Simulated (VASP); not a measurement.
# GaSb in VASP: notebook

GaSb is run at these levels: PBE+D3(BJ); tasks: single point.

All numbers are computed with VASP 6.6.1; they aren't measurements. Logs are shortened: lines on timing, memory, paths and dates and some standing lists are left out, and cuts for length are marked.

## 1. The cell of the first run

The cell holds a slab with vacuum, 4 atoms: a = 4.349 Å, b = 4.349 Å, c = 18.910 Å, α = 90.00°, β = 90.00°, γ = 120.00°.

## 2. Single point, PBE+D3(BJ)

INCAR reads:

```
SYSTEM = GaSb
PREC = Accurate ; ENCUT = 400
EDIFF = 1E-6 ; ISMEAR = 0
SIGMA = 0.05 ; LREAL = .False.
LASPH = .True. ; NELM = 120
ALGO = Normal ; ISIF = 2
LWAVE = .False. ; LCHARG = .False.
LDIPOL = .True. ; IDIPOL = 3
DIPOL = 0.5 0.5 0.368 ; GGA = PE
IVDW = 12 ; NBANDS = 26
GGA_COMPAT = .False. ; NELMDL = -8
```

KPOINTS reads:

```
Automatic mesh
0
Gamma
  6 6 1
  0 0 0
```

POSCAR reads:

```
GaSb
1.0
    4.3491655765      0.0000000000      0.0000000000
   -2.1745827882      3.7664878745      0.0000000000
    0.0000000000      0.0000000000     18.9102903910
Ga Sb
2 2
Direct
    0.3333333333      0.6666666667      0.2752546411
    0.5000000000      1.0000000000      0.4976280214
    0.6666666667      0.3333333333      0.2379656741
    0.8333333333      0.6666666667      0.4603390543
```

Potentials or basis: VASP PAW PBE potentials, release 64 (Ga_d, Sb).

Run with:

```
$ cat potpaw_PBE.64/Ga_d/POTCAR potpaw_PBE.64/Sb/POTCAR > POTCAR
$ mpirun -np 1 vasp_std > vasp.out
```

OUTCAR:

```text
SYSTEM = GaSb
   PREC = Accurate
   ENCUT = 400
   EDIFF = 1E-6
   ISMEAR = 0
   LREAL = .False.
   LASPH = .True.
   NELM = 120
   ISIF = 2
   GGA = PE
   IVDW = 12
   NELMDL = -8
 IVDW          = 12

 ion  position               nearest neighbor table
   1  0.333  0.667  0.275-   3 2.61   3 2.61   3 2.61
   2  0.500  0.000  0.498-   4 2.61   4 2.61   4 2.61
   3  0.667  0.333  0.238-   1 2.61   1 2.61   1 2.61
   4  0.833  0.667  0.460-   2 2.61   2 2.61   2 2.61

  LATTYP: Found a hexagonal cell.
 ALAT       =     4.3491655765
 C/A-ratio  =     4.3480272384

  Lattice vectors:

 A1 = (   4.3491655765,   0.0000000000,   0.0000000000)
 A2 = (  -2.1745827882,   3.7664878745,   0.0000000000)
 A3 = (   0.0000000000,   0.0000000000,  18.9102903910)

Analysis of symmetry for initial positions (statically):
=====================================================================
 Subroutine PRICEL returns:
 Original cell was already a primitive cell.

 Routine SETGRP: Setting up the symmetry group for a
 hexagonal supercell.

 Subroutine GETGRP returns: Found  2 space group operations
 (whereof  2 operations were pure point group operations)
 out of a pool of 24 trial point group operations.

The static configuration has the point symmetry C_1h.

Analysis of symmetry for dynamics (positions and initial velocities):
=====================================================================
 Subroutine PRICEL returns:
 Original cell was already a primitive cell.

 Routine SETGRP: Setting up the symmetry group for a
 hexagonal supercell.

 Subroutine GETGRP returns: Found  2 space group operations
 (whereof  2 operations were pure point group operations)
 out of a pool of 24 trial point group operations.

The dynamic configuration has the point symmetry C_1h.

 Subroutine INISYM returns: Found  2 space group operations
 (whereof  2 operations are pure point group operations),
 and found     1 'primitive' translations

----------------------------------------------------------------------------------------

                                     Primitive cell

  volume of cell :     309.7710

  direct lattice vectors                    reciprocal lattice vectors
     4.349165576  0.000000000  0.000000000     0.229929163  0.132749664  0.000000000
    -2.174582788  3.766487875  0.000000000     0.000000000  0.265499328  0.000000000
     0.000000000  0.000000000 18.910290391     0.000000000  0.000000000  0.052881261

  length of vectors
     4.349165576  4.349165576 18.910290391     0.265499328  0.265499328  0.052881261

  position of ions in fractional coordinates (direct lattice)
     0.333333333  0.666666667  0.275254641
     0.500000000  0.000000000  0.497628021
     0.666666667  0.333333333  0.237965674
     0.833333333  0.666666667  0.460339054

  ion indices of the primitive-cell ions
   primitive index   ion index
                 1           1
                 2           2
                 3           3
                 4           4

----------------------------------------------------------------------------------------

 KPOINTS: Automatic mesh

Automatic generation of k-mesh.
 Grid dimensions read from file:
 generate k-points for:    6    6    1

 Generating k-lattice:

  Cartesian coordinates                     Fractional coordinates (reciprocal lattice)
     0.038321527  0.022124944  0.000000000     0.166666667  0.000000000  0.000000000
     0.000000000  0.044249888  0.000000000     0.000000000  0.166666667  0.000000000
     0.000000000  0.000000000  0.052881261     0.000000000  0.000000000  1.000000000

  Length of vectors
     0.044249888  0.044249888  0.052881261

  Shift w.r.t. Gamma in fractional coordinates (k-lattice)
     0.000000000  0.000000000  0.000000000

 Subroutine IBZKPT returns following result:
 ===========================================

 Found     13 irreducible k-points:

 Following reciprocal coordinates:
            Coordinates               Weight
  0.000000  0.000000  0.000000      1.000000
  0.166667 -0.000000  0.000000      4.000000
  0.000000  0.166667  0.000000      2.000000
  0.333333  0.000000  0.000000      4.000000
  0.000000  0.333333  0.000000      2.000000
  0.500000 -0.000000  0.000000      2.000000
  0.000000  0.500000  0.000000      1.000000
  0.166667  0.166667  0.000000      4.000000
 -0.333333  0.166667  0.000000      2.000000
  0.333333  0.166667  0.000000      4.000000
 -0.166667  0.500000  0.000000      4.000000
  0.500000  0.333333  0.000000      4.000000
  0.333333  0.333333  0.000000      2.000000
   k-points           NKPTS =     13   k-points in BZ     NKDIM =     13   number of bands    NBANDS=     26
   number of dos      NEDOS =    301   number of ions     NIONS =      4
   total plane-waves  NPLWV =  98784
   dimension x,y,z NGX =    28 NGY =   28 NGZ =  126
   dimension x,y,z NGXF=    56 NGYF=   56 NGZF=  252
   ions per type =               2   2
   NGX,Y,Z   is equivalent  to a cutoff of  10.70, 10.70, 11.08 a.u.
   NGXF,Y,Z  is equivalent  to a cutoff of  21.41, 21.41, 22.15 a.u.
 SYSTEM =  GaSb
   PREC   = accura    normal or accurate (medium, high low for compatibility)
   ISTART =      0    job   : 0-new  1-cont  2-samecut
   ICHARG =      2    charge: 1-file 2-atom 10-const
   ISPIN  =      1    spin polarized calculation?
   LNONCOLLINEAR =      F non collinear calculations
   LSORBIT =      F    spin-orbit coupling
   LASPH  =      T    aspherical Exc in radial PAW
   ENCUT  =  400.0 eV  29.40 Ry    5.42 a.u.   7.09  7.09 30.84*2*pi/ulx,y,z
   NELM   =    120;   NELMIN=  2; NELMDL= -8     # of ELM steps
   EDIFF  = 0.1E-05   stopping-criterion for ELM
   LREAL  =      F    real-space projection
   EDIFFG = 0.1E-04   stopping-criterion for IOM
   NSW    =      0    number of steps for IOM
   IBRION =     -1    ionic relax: 0-MD 1-quasi-New 2-CG
   NFREE  =      0    steps in history (QN), initial steepest desc. (CG)
   ISIF   =      2    stress and relaxation
   ISYM   =      2    0-nonsym 1-usesym 2-fastsym
   POTIM  = 0.5000    time-step for ionic-motion
   TEBEG  =    0.0;   TEEND  =   0.0 temperature during run
   PSTRESS=    0.0 pullay stress
   NELECT =      36.0000    total number of electrons
   NUPDOWN=      -1.0000    fix difference up-down
   EMIN   =  10.00;   EMAX   =-10.00  energy-range for DOS
   EFERMI =   0.00;   METHOD = LEGACY
   ISMEAR =     0;   SIGMA  =   0.05  broadening in eV -4-tet -1-fermi 0-gaus
   EFERMI_NEDOS =   21; number of points for ismear=-14 and -15
   IALGO  =     38    algorithm
   IMIX   =      4    mixing-type and parameters
     AMIX     =   0.40;   BMIX     =  1.00
     AMIX_MAG =   1.60;   BMIX_MAG =  1.00
  volume/ion in A,a.u.               =      77.44       522.61
  Fermi-wavevector in a.u.,A,eV,Ry     =   0.798906  1.509713  8.683919  0.638250
  Thomas-Fermi vector in A             =   1.905907
   LORBIT       =      0    0 simple, 1 ext, 2 COOP (PROOUT), +10 PAW based schemes
   GGA     = PE    functional components
   LHFCALC =     F    Hartree Fock is set to
   AEXX    =    0.0000 exact exchange contribution
   IVDW    =    12    specifies the selected vdW correction
   LEPSILON=     F    determine dielectric tensor
   LRPA    =     F    only Hartree local field effects (RPA)
 non-spin polarized calculation
 Gauss-broadening in eV      SIGMA  =   0.05
  energy-cutoff  :      400.00
  volume of cell :      309.77
 maximum number of plane-waves:      5661
   NGX = 15   NGY = 15   NGZ = 61

 number of electron      36.0000037 magnetization

 dipolmoment           0.000000      0.000000     -0.076206 electrons x Angstroem

 Free energy of the ion-electron system (eV)
  ---------------------------------------------------
  ext. energy  EPLUGINS =         0.00000000
  ---------------------------------------------------
  free energy    TOTEN  =       -13.16061840 eV

  energy without entropy =      -13.16061840  energy(sigma->0) =      -13.16061840

 E-fermi :  -1.0589     XC(G=0):  -4.1956

 val. band max:       -1.2759965534   @ k =   0.3333   0.3333   0.0000
 cond. band min:      -0.8433561804   @ k =   0.5000  -0.0000   0.0000
 fundamental gap:      0.4326403730
 Fermi energy:        -1.0589148011

 k-point     1 :       0.0000    0.0000    0.0000
  band No.  band energies     occupation
      1     -16.2910      2.00000
      2     -16.2386      2.00000
      3     -16.2375      2.00000
      4     -16.1792      2.00000
      5     -16.1770      2.00000
      6     -15.9439      2.00000
[... 18 lines left out ...]
     25       2.8295      0.00000
     26       2.8350      0.00000

 k-point     2 :       0.1667   -0.0000    0.0000
  band No.  band energies     occupation
      1     -16.2867      2.00000
      2     -16.2423      2.00000
      3     -16.2378      2.00000
      4     -16.1800      2.00000
      5     -16.1743      2.00000
      6     -15.9394      2.00000
[... 18 lines left out ...]
     25       3.3612      0.00000
     26       3.4133      0.00000

 k-point     3 :       0.0000    0.1667    0.0000
  band No.  band energies     occupation
      1     -16.2865      2.00000
      2     -16.2415      2.00000
      3     -16.2385      2.00000
      4     -16.1816      2.00000
      5     -16.1730      2.00000
      6     -15.9396      2.00000
[... 253 lines left out ...]
 k-point    12 :       0.5000    0.3333    0.0000
  band No.  band energies     occupation
      1     -16.2720      2.00000
      2     -16.2548      2.00000
      3     -16.2393      2.00000
      4     -16.1861      2.00000
      5     -16.1627      2.00000
      6     -15.9232      2.00000
[... 18 lines left out ...]
     25       4.3361      0.00000
     26       5.0890      0.00000

 k-point    13 :       0.3333    0.3333    0.0000
  band No.  band energies     occupation
      1     -16.2637      2.00000
      2     -16.2610      2.00000
      3     -16.2407      2.00000
      4     -16.1871      2.00000
      5     -16.1615      2.00000
      6     -15.9168      2.00000
[... 18 lines left out ...]
     25       4.7002      0.00000
     26       4.9440      0.00000

------------------------ aborting loop because EDIFF is reached ----------------------------------------

 vacuum level on the upper side and lower side of the slab       (xc-potential included)        -0.418         0.388

 Edisp (eV)   -0.80409

 E8    (eV) :    -0.3891

  FORCE on cell =-STRESS in cart. coord.  units (eV):
  Direction    XX          YY          ZZ          XY          YZ          ZX
  --------------------------------------------------------------------------------------
  -------------------------------------------------------------------------------------
  Total      -0.29272    -0.07610    -0.26646    -0.00000     0.30870     0.00000
  in kB      -1.51397    -0.39358    -1.37819    -0.00000     1.59663     0.00000
  external pressure =       -1.10 kB  Pullay stress =        0.00 kB

 VOLUME and BASIS-vectors are now :
 -----------------------------------------------------------------------------
  energy-cutoff  :      400.00
  volume of cell :      309.77
      direct lattice vectors                 reciprocal lattice vectors
     4.349165576  0.000000000  0.000000000     0.229929163  0.132749664  0.000000000
    -2.174582788  3.766487875  0.000000000     0.000000000  0.265499328  0.000000000
     0.000000000  0.000000000 18.910290391     0.000000000  0.000000000  0.052881261

 POSITION                                       TOTAL-FORCE (eV/Angst)
 -----------------------------------------------------------------------------------
     -0.00000      2.51099      5.20515         0.000000      0.059599      0.148154
      2.17458      0.00000      9.41029        -0.000000     -0.050190      0.067641
      2.17458      1.25550      4.50000        -0.000000     -0.131091     -0.079723
      2.17458      2.51099      8.70515         0.000000      0.121682     -0.136072
 -----------------------------------------------------------------------------------
    total drift:                               -0.000002      0.000293      0.001633

  FREE ENERGIE OF THE ION-ELECTRON SYSTEM (eV)
  ---------------------------------------------------
  free  energy   TOTEN  =       -13.9647104712 eV

  energy  without entropy=      -13.9647104712  energy(sigma->0) =      -13.96471047

 vacuum level on the upper side and lower side of the slab         2.964         3.805
```

Wall time 2.1 min (1 thread of Intel Xeon Platinum 8259CL at 2.50GHz (Skylake/Cascade Lake), shared host); peak memory 0.32 GiB.

What came out:

| Quantity | Value |
| --- | --- |
| Free energy | -13.9647 eV |
| Largest force | 0.183 eV/Å |
| Band gap on the k mesh | 0.43 eV, indirect (least direct gap 0.56 eV) |
| Dispersion energy per atom | -0.201 eV |

Forces on the atoms (eV/Å):
```
Ga   0.000  0.060  0.148
Ga   0.000 -0.050  0.068
Sb   0.000 -0.131 -0.080
Sb   0.000  0.122 -0.136
```

Levels at points of the mesh, in eV from the valence-band top:
```
           k point  band 15  band 16  band 17  band 18  band 19  band 20  band 21  band 22
(0.00, 0.00, 0.00)    -0.49    -0.47    -0.09    -0.08     0.48     0.84     2.48     3.70
(0.50, 0.00, 0.00)    -1.82    -1.50    -1.34    -0.34     0.43     1.43     1.84     2.41
(0.00, 0.50, 0.00)    -1.83    -1.41    -1.30    -0.66     0.93     1.10     1.92     2.44
```

Caveat: spin-orbit coupling is left out, which moves the levels of the heavy elements.

[end of part 1 of 2]
